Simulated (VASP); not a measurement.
# TiSi2 (Cmcm) in VASP: further runs, part 3 of 3

VASP 6.6.1. Earlier steps stand in the parts before.

## (5) Single point, PBE (15.50 Å³/atom)

This run uses another cell than the first one, of 15.50 Å³/atom.

File INCAR:

```
SYSTEM = TiSi2
PREC = Accurate ; ENCUT = 520
EDIFF = 1E-6 ; ISMEAR = 0
SIGMA = 0.15 ; LREAL = .False.
LASPH = .True. ; NELM = 100
ALGO = Normal ; ISIF = 2
LWAVE = .False. ; LCHARG = .False.
GGA = PE ; NBANDS = 29
```

File KPOINTS:

```
regular mesh
0
Gamma
  12 12 12
  0 0 0
```

File POSCAR:

```
TiSi2
1.0
    1.7717513416     -7.3390645832      0.0000000000
    1.7717513416      7.3390645832      0.0000000000
    0.0000000000      0.0000000000      3.5751756411
Ti Si
2 4
Direct
    0.8968075259      0.1031924741      0.7500000000
    0.1031924741      0.8968075259      0.2500000000
    0.5591373592      0.4408626408      0.7500000000
    0.4408626408      0.5591373592      0.2500000000
    0.2498287182      0.7501712818      0.7500000000
    0.7501712818      0.2498287182      0.2500000000
```

Potentials or basis: VASP PAW PBE potentials, release 64 (Ti_sv, Si).

Run with:

```sh
> cat potpaw_PBE.64/Ti_sv/POTCAR potpaw_PBE.64/Si/POTCAR > POTCAR
> mpirun -np 1 vasp_std > vasp.out
```

OUTCAR:

```text
SYSTEM = TiSi2
   PREC = Accurate
   ENCUT = 520
   EDIFF = 1E-6
   ISMEAR = 0
   LREAL = .False.
   LASPH = .True.
   NELM = 100
   ISIF = 2
   GGA = PE

 ion  position               nearest neighbor table
   1  0.897  0.103  0.750-   4 2.60   4 2.60   4 2.60   4 2.60   5 2.79   5 2.79   6 2.80   6 2.80
                             3 2.97   3 2.97
   2  0.103  0.897  0.250-   3 2.60   3 2.60   3 2.60   3 2.60   6 2.79   6 2.79   5 2.80   5 2.80
                             4 2.97   4 2.97
   3  0.559  0.441  0.750-   4 2.49   4 2.49   2 2.60   2 2.60   2 2.60   2 2.60   1 2.97   1 2.97

   4  0.441  0.559  0.250-   3 2.49   3 2.49   1 2.60   1 2.60   1 2.60   1 2.60   2 2.97   2 2.97

   5  0.250  0.750  0.750-   6 2.52   6 2.52   6 2.52   6 2.52   1 2.79   1 2.79   2 2.80   2 2.80

   6  0.750  0.250  0.250-   5 2.52   5 2.52   5 2.52   5 2.52   2 2.79   2 2.79   1 2.80   1 2.80

  LATTYP: Found a base centered orthorhombic cell.
 ALAT       =     3.5435026832
 B/A-ratio  =     4.1422655713
 C/A-ratio  =     1.0089383192

  Lattice vectors:

 A1 = (   1.7717513416,  -7.3390645832,   0.0000000000)
 A2 = (   1.7717513416,   7.3390645832,   0.0000000000)
 A3 = (   0.0000000000,   0.0000000000,   3.5751756411)

Analysis of symmetry for initial positions (statically):
=====================================================================
 Subroutine PRICEL returns:
 Original cell was already a primitive cell.

 Routine SETGRP: Setting up the symmetry group for a
 base centered orthorhombic supercell.

 Subroutine GETGRP returns: Found  8 space group operations
 (whereof  4 operations were pure point group operations)
 out of a pool of  8 trial point group operations.

The static configuration has the point symmetry C_2h.
 The point group associated with its full space group is D_2h.

Analysis of symmetry for dynamics (positions and initial velocities):
=====================================================================
 Subroutine PRICEL returns:
 Original cell was already a primitive cell.

 Routine SETGRP: Setting up the symmetry group for a
 base centered orthorhombic supercell.

 Subroutine GETGRP returns: Found  8 space group operations
 (whereof  4 operations were pure point group operations)
 out of a pool of  8 trial point group operations.

The dynamic configuration has the point symmetry C_2h.
 The point group associated with its full space group is D_2h.

 Subroutine INISYM returns: Found  8 space group operations
 (whereof  4 operations are pure point group operations),
 and found     1 'primitive' translations

----------------------------------------------------------------------------------------

                                     Primitive cell

  volume of cell :      92.9760

  direct lattice vectors                    reciprocal lattice vectors
     1.771751342 -7.339064583  0.000000000     0.282206644 -0.068128573  0.000000000
     1.771751342  7.339064583  0.000000000     0.282206644  0.068128573  0.000000000
     0.000000000  0.000000000  3.575175641     0.000000000  0.000000000  0.279706538

  length of vectors
     7.549898792  7.549898792  3.575175641     0.290313783  0.290313783  0.279706538

[... 45 lines left out ...]
  0.000000  0.000000  0.000000      1.000000
  0.083333 -0.000000  0.000000      4.000000
  0.166667 -0.000000  0.000000      4.000000
  0.250000 -0.000000  0.000000      4.000000
  0.333333 -0.000000  0.000000      4.000000
  0.416667 -0.000000  0.000000      4.000000
[... 16 lines left out ...]
  0.500000  0.166667  0.000000      4.000000
 -0.416667  0.166667  0.000000      4.000000
 [... further k-points ...]
   k-points           NKPTS =    301   k-points in BZ     NKDIM =    301   number of bands    NBANDS=     29
   number of dos      NEDOS =    301   number of ions     NIONS =      6
   total plane-waves  NPLWV =  87808
   dimension x,y,z NGX =    56 NGY =   56 NGZ =   28
   dimension x,y,z NGXF=   112 NGYF=  112 NGZF=   56
   ions per type =               2   4
   NGX,Y,Z   is equivalent  to a cutoff of  12.33, 12.33, 13.02 a.u.
   NGXF,Y,Z  is equivalent  to a cutoff of  24.66, 24.66, 26.04 a.u.
 SYSTEM =  TiSi2
   PREC   = accura    normal or accurate (medium, high low for compatibility)
   ISTART =      0    job   : 0-new  1-cont  2-samecut
   ICHARG =      2    charge: 1-file 2-atom 10-const
   ISPIN  =      1    spin polarized calculation?
   LNONCOLLINEAR =      F non collinear calculations
   LSORBIT =      F    spin-orbit coupling
   LASPH  =      T    aspherical Exc in radial PAW
   ENCUT  =  520.0 eV  38.22 Ry    6.18 a.u.  14.04 14.04  6.65*2*pi/ulx,y,z
   NELM   =    100;   NELMIN=  2; NELMDL= -5     # of ELM steps
   EDIFF  = 0.1E-05   stopping-criterion for ELM
   LREAL  =      F    real-space projection
   EDIFFG = 0.1E-04   stopping-criterion for IOM
   NSW    =      0    number of steps for IOM
   IBRION =     -1    ionic relax: 0-MD 1-quasi-New 2-CG
   NFREE  =      0    steps in history (QN), initial steepest desc. (CG)
   ISIF   =      2    stress and relaxation
   ISYM   =      2    0-nonsym 1-usesym 2-fastsym
   POTIM  = 0.5000    time-step for ionic-motion
   TEBEG  =    0.0;   TEEND  =   0.0 temperature during run
   PSTRESS=    0.0 pullay stress
   NELECT =      40.0000    total number of electrons
   NUPDOWN=      -1.0000    fix difference up-down
   EMIN   =  10.00;   EMAX   =-10.00  energy-range for DOS
   EFERMI =   0.00;   METHOD = LEGACY
   ISMEAR =     0;   SIGMA  =   0.15  broadening in eV -4-tet -1-fermi 0-gaus
   EFERMI_NEDOS =   21; number of points for ismear=-14 and -15
   IALGO  =     38    algorithm
   IMIX   =      4    mixing-type and parameters
     AMIX     =   0.40;   BMIX     =  1.00
     AMIX_MAG =   1.60;   BMIX_MAG =  1.00
  volume/ion in A,a.u.               =      15.50       104.57
  Fermi-wavevector in a.u.,A,eV,Ry     =   1.235865  2.335447 20.781042  1.527364
  Thomas-Fermi vector in A             =   2.370497
   LORBIT       =      0    0 simple, 1 ext, 2 COOP (PROOUT), +10 PAW based schemes
   GGA     = PE    functional components
   LHFCALC =     F    Hartree Fock is set to
   AEXX    =    0.0000 exact exchange contribution
   IVDW    =     0    specifies the selected vdW correction
   LEPSILON=     F    determine dielectric tensor
   LRPA    =     F    only Hartree local field effects (RPA)
 non-spin polarized calculation
 Gauss-broadening in eV      SIGMA  =   0.15
  energy-cutoff  :      520.00
  volume of cell :       92.98
 maximum number of plane-waves:      2527
   NGX = 29   NGY = 29   NGZ = 13

 number of electron      40.0000001 magnetization

 Free energy of the ion-electron system (eV)
  ---------------------------------------------------
  ext. energy  EPLUGINS =         0.00000000
  ---------------------------------------------------
  free energy    TOTEN  =       -40.40854851 eV

  energy without entropy =      -40.38835267  energy(sigma->0) =      -40.39845059

 E-fermi :   9.4423     XC(G=0): -11.2412

 val. band max:        9.4414900288   @ k =   0.0833   0.0833   0.0000
 cond. band min:       9.4459046935   @ k =   0.0000   0.0000   0.3333
 fundamental gap:      0.0044146647
 Fermi energy:         9.4423122689

 k-point     1 :       0.0000    0.0000    0.0000
  band No.  band energies     occupation
      1     -47.6382      2.00000
      2     -47.6342      2.00000
      3     -23.9862      2.00000
      4     -23.9399      2.00000
      5     -23.9050      2.00000
      6     -23.8988      2.00000
[... 757 lines left out ...]
     28      12.0058      0.00000
     29      12.6578      0.00000

 [... further k-points ...]

------------------------ aborting loop because EDIFF is reached ----------------------------------------

  FORCE on cell =-STRESS in cart. coord.  units (eV):
  Direction    XX          YY          ZZ          XY          YZ          ZX
  --------------------------------------------------------------------------------------
  -------------------------------------------------------------------------------------
  Total       -1.7003581     -8.3449080     -2.2419569      0.0000000      0.0000000      0.0000000
  in kB      -29.3008426   -143.8007913    -38.6337609      0.0000000      0.0000000      0.0000000
  external PRESSURE =     -70.5784649 kB  Pullay stress =       0.0000000 kB

 VOLUME and BASIS-vectors are now :
 -----------------------------------------------------------------------------
  energy-cutoff  :      520.00
  volume of cell :       92.98
      direct lattice vectors                 reciprocal lattice vectors
     1.771751342 -7.339064583  0.000000000     0.282206644 -0.068128573  0.000000000
     1.771751342  7.339064583  0.000000000     0.282206644  0.068128573  0.000000000
     0.000000000  0.000000000  3.575175641     0.000000000  0.000000000  0.279706538

 POSITION                                       TOTAL-FORCE (eV/Angst)
 -----------------------------------------------------------------------------------
      1.77175     -5.82439      2.68138         0.000000      0.608848     -0.000000
      1.77175      5.82439      0.89379         0.000000     -0.608848      0.000000
      1.77175     -0.86803      2.68138         0.000000      0.511556      0.000000
      1.77175      0.86803      0.89379         0.000000     -0.511556      0.000000
      1.77175      3.67205      2.68138         0.000000     -0.023624      0.000000
      1.77175     -3.67205      0.89379         0.000000      0.023624      0.000000
 -----------------------------------------------------------------------------------
    total drift:                                0.000000      0.000000     -0.000000

  FREE ENERGIE OF THE ION-ELECTRON SYSTEM (eV)
  ---------------------------------------------------
  free  energy   TOTEN  =       -40.4085485074 eV

  energy  without entropy=      -40.3883526717  energy(sigma->0) =      -40.39845059
```

OSZICAR:

```text
N       E                     dE             d eps       ncg     rms          rms(c)
DAV:   1     0.382665189869E+03    0.38267E+03   -0.18814E+04 17490   0.143E+03
DAV:   2     0.115200125647E+01   -0.38151E+03   -0.37078E+03 17663   0.419E+02
DAV:   3    -0.410210310135E+02   -0.42173E+02   -0.41390E+02 28723   0.117E+02
DAV:   4    -0.446542001986E+02   -0.36332E+01   -0.36076E+01 25722   0.302E+01
DAV:   5    -0.448695048674E+02   -0.21530E+00   -0.21524E+00 26191   0.608E+00    0.173E+01
DAV:   6    -0.416456791833E+02    0.32238E+01   -0.47972E+01 25036   0.431E+01    0.886E+00
DAV:   7    -0.405512375826E+02    0.10944E+01   -0.13544E+01 24302   0.247E+01    0.514E+00
DAV:   8    -0.404162954555E+02    0.13494E+00   -0.12218E+00 23208   0.750E+00    0.107E+00
DAV:   9    -0.404088450036E+02    0.74505E-02   -0.81610E-02 25040   0.191E+00    0.650E-01
DAV:  10    -0.404088189874E+02    0.26016E-04   -0.19725E-02 25028   0.947E-01    0.263E-01
DAV:  11    -0.404086526311E+02    0.16636E-03   -0.54323E-03 24614   0.512E-01    0.825E-02
DAV:  12    -0.404085451895E+02    0.10744E-03   -0.64056E-04 23572   0.184E-01    0.122E-02
DAV:  13    -0.404085497563E+02   -0.45668E-05   -0.30193E-05 26352   0.351E-02    0.914E-03
DAV:  14    -0.404085489532E+02    0.80312E-06   -0.22336E-05 24570   0.321E-02    0.593E-03
DAV:  15    -0.404085485074E+02    0.44579E-06   -0.30558E-06 18260   0.133E-02
   1 F= -.40408549E+02 E0= -.40398451E+02  d E =-.201958E-01
```

stdout:

```text
POSCAR found type information on POSCAR TiSi
 POSCAR found :  2 types and       6 ions
 scaLAPACK will be used
 LDA part: xc-table for (Slater+PW92), standard interpolation
 POSCAR, INCAR and KPOINTS ok, starting setup
 FFT: planning ... GRIDC
 FFT: planning ... GRID_SOFT
 FFT: planning ... GRID
 WAVECAR not read
 entering main loop
```

Wall time 11 min (1 thread of Intel Xeon 6975P-C (Granite Rapids), shared host); peak memory 0.76 GiB.

What came out:

```
Free energy            : -40.4085 eV
Pressure               : -7.1 GPa
Largest force          : 0.609 eV/Å
Band gap on the k mesh : zero (bands 20 and 21 overlap by 0.81 eV)
```

Forces in eV/Å, atoms in the order of the input:
```
Ti   0.000  0.609  0.000
Ti   0.000 -0.609  0.000
Si   0.000  0.512  0.000
Si   0.000 -0.512  0.000
Si   0.000 -0.024  0.000
Si   0.000  0.024  0.000
```

Caveat: the stress differs along the axes, from -14 to -3 GPa.

## (6) Single point, PBE (15.50 Å³/atom)

This run uses another cell than the first one, of 15.50 Å³/atom.

File INCAR:

```
SYSTEM = TiSi2
ALGO = Normal ; EDIFF = 1E-6
ENCUT = 520 ; GGA = PE
ISIF = 2 ; ISMEAR = 0
LASPH = .True. ; LCHARG = .False.
LREAL = .False. ; LWAVE = .False.
NBANDS = 29 ; NELM = 60
PREC = Accurate ; SIGMA = 0.15
```

File KPOINTS:

```
k-points
0
Gamma
  12 12 12
  0 0 0
```

Changes to POSCAR since step 5:

```diff
@@ -2,5 +2,5 @@
 1.0
-    1.7717513416     -7.3390645832      0.0000000000
-    1.7717513416      7.3390645832      0.0000000000
-    0.0000000000      0.0000000000      3.5751756411
+    1.8690109330     -6.5951179397      0.0000000000
+    1.8690109330      6.5951179397      0.0000000000
+    0.0000000000      0.0000000000      3.7714334983
 Ti Si
```

Potentials or basis: VASP PAW PBE potentials, release 64 (Ti_sv, Si).

Run with:

```sh
> cat potpaw_PBE.64/Ti_sv/POTCAR potpaw_PBE.64/Si/POTCAR > POTCAR
> mpirun -np 1 vasp_std > vasp.out
```

It took 13 min on 1 thread of Intel Xeon 6975P-C (Granite Rapids), shared host; peak memory 0.76 GiB.

Results (log left out):

```
Free energy            : -40.2876 eV
Pressure               : -9.3 GPa
Largest force          : 0.330 eV/Å
Band gap on the k mesh : zero (bands 20 and 21 overlap by 0.80 eV)
```

Forces in eV/Å, atoms in the order of the input:
```
Ti   0.000 -0.330  0.000
Ti   0.000  0.330  0.000
Si   0.000 -0.088  0.000
Si   0.000  0.088  0.000
Si   0.000  0.030  0.000
Si   0.000 -0.030  0.000
```

Stress tensor (GPa, compression positive):
```
-13.75   0.00   0.00
  0.00   0.69   0.00
  0.00   0.00 -14.97
```

Levels at points of the mesh, in eV from the Fermi level:
| k point | band 16 | band 17 | band 18 | band 19 | band 20 | band 21 | band 22 | band 23 | band 24 | band 25 |
| --- | --- | --- | --- | --- | --- | --- | --- | --- | --- | --- |
| (0.00, 0.00, 0.00) | -2.21 | -2.19 | -1.50 | -1.49 | 0.33 | 0.40 | 0.70 | 0.81 | 1.03 | 1.92 |
| (0.50, 0.00, 0.00) | -1.90 | -1.69 | -0.94 | -0.69 | -0.49 | -0.44 | 0.42 | 0.96 | 1.25 | 1.49 |
| (0.50, 0.50, 0.00) | -2.76 | -2.43 | -2.17 | -0.79 | 0.22 | 0.45 | 0.45 | 0.82 | 0.91 | 2.05 |
| (0.00, 0.00, 0.50) | -2.36 | -1.14 | -1.14 | -0.06 | -0.06 | 1.15 | 1.15 | 1.26 | 1.26 | 1.33 |
| (0.50, 0.00, 0.50) | -3.90 | -2.68 | -2.68 | -2.11 | -2.11 | 1.47 | 1.47 | 1.49 | 1.49 | 2.63 |
| (0.50, 0.50, 0.50) | -2.81 | -2.07 | -2.07 | -1.00 | -1.00 | 0.28 | 0.28 | 1.30 | 1.30 | 2.18 |

Caveat: the stress differs along the axes, from -15 to 1 GPa.

## (7) The runs side by side

| cell | gap on the mesh (eV) | pressure (GPa) | largest force (eV/Å) |
| --- | --- | --- | --- |
| a = 6.932, b = 6.932, c = 3.675 Å, angles 90.0, 90.0, 149.5°, 6 atoms | none | -5.5 | 0.18 |
| a = 7.275, b = 7.275, c = 3.578 Å, angles 90.0, 90.0, 151.8°, 6 atoms | none | -4.1 | 0.36 |
| a = 7.009, b = 7.009, c = 3.579 Å, angles 90.0, 90.0, 150.7°, 6 atoms | none | 0.0 | 0.01 |
| a = 7.550, b = 7.550, c = 3.575 Å, angles 90.0, 90.0, 152.9°, 6 atoms | none | -7.1 | 0.61 |
| a = 6.855, b = 6.855, c = 3.771 Å, angles 90.0, 90.0, 148.4°, 6 atoms | none | -9.3 | 0.33 |

Alike in all rows: task single point; level PBE; potentials or basis VASP PAW PBE potentials, release 64 (Ti_sv, Si); no spin polarisation; k mesh 12 × 12 × 12; cutoff (eV) 520; smearing gaussian 0.15 eV.

Caveats: the stress differs along the axes, from -9 to 0 GPa (at least some runs); the stress differs along the axes, from -8 to -2 GPa (at least some runs); the stress differs along the axes, from -14 to -3 GPa (at least some runs); the stress differs along the axes, from -15 to 1 GPa (at least some runs).

Absolute energies hang on the potentials; compare differences alone.
